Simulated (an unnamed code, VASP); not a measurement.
One calculation of AsPdPtS2, two programs

```xyz
10
Lattice="3.7966 0.0000 0.0000 1.8983 -8.0239 0.0000 0.0000 0.0000 -5.9153" Properties=species:S:1:pos:R:3 pbc="T T T"
Pt    2.0995   -5.1353   -4.4365
Pt    3.9978   -2.8886   -1.4788
Pd    2.0957   -0.7382   -4.4424
Pd    3.9941   -7.2857   -1.4847
As    2.0957   -4.3329   -0.7867
As    3.9941   -3.6910   -3.7444
S     2.0881   -1.3480   -2.0704
S     3.9865   -6.6759   -5.0280
S     2.0881   -6.1623   -2.0704
S     3.9865   -1.8615   -5.0280
```

Alike in both runs: task single point; functional revPBE; k mesh 5 × 5 × 3; no spin polarisation.

|  | VASP | unnamed code |
| --- | --- | --- |
| version | VASP 6.6.1 | unnamed code |
| potentials or method | VASP PAW PBE potentials, release 64 (Pt, Pd, As, S), cutoff 520 eV | PAW plane waves |
| occupations | fermi-dirac, width 0.1 eV | fermi-dirac |
| valence electrons in the cell | 74 | 126 |

The unnamed code gave:

* gap on the k mesh at the Fermi level (eV): none
* pressure (GPa): 9.0
* traceless stress, the component that is largest in VASP (GPa): 4.43
* rms of the force components (eV/Å): 0.816

**Question.** Estimate VASP's values.

**Answer.** gap on the k mesh at the Fermi level (eV): none; pressure (GPa): 8.8; traceless stress, the component that is largest in VASP (GPa): 4.41; rms of the force components (eV/Å): 0.818.

VASP's potentials were made for PBE, not for revPBE. Atom by atom the forces differ by 0.006 eV/Å (rms over components). A gap of «none» marks a metal or a gap that the smearing closes. VASP's potentials hold 74 valence electrons a cell and the unnamed code's 126, so a difference there can come from the potentials and not from the codes.

Spin-orbit coupling is off throughout.
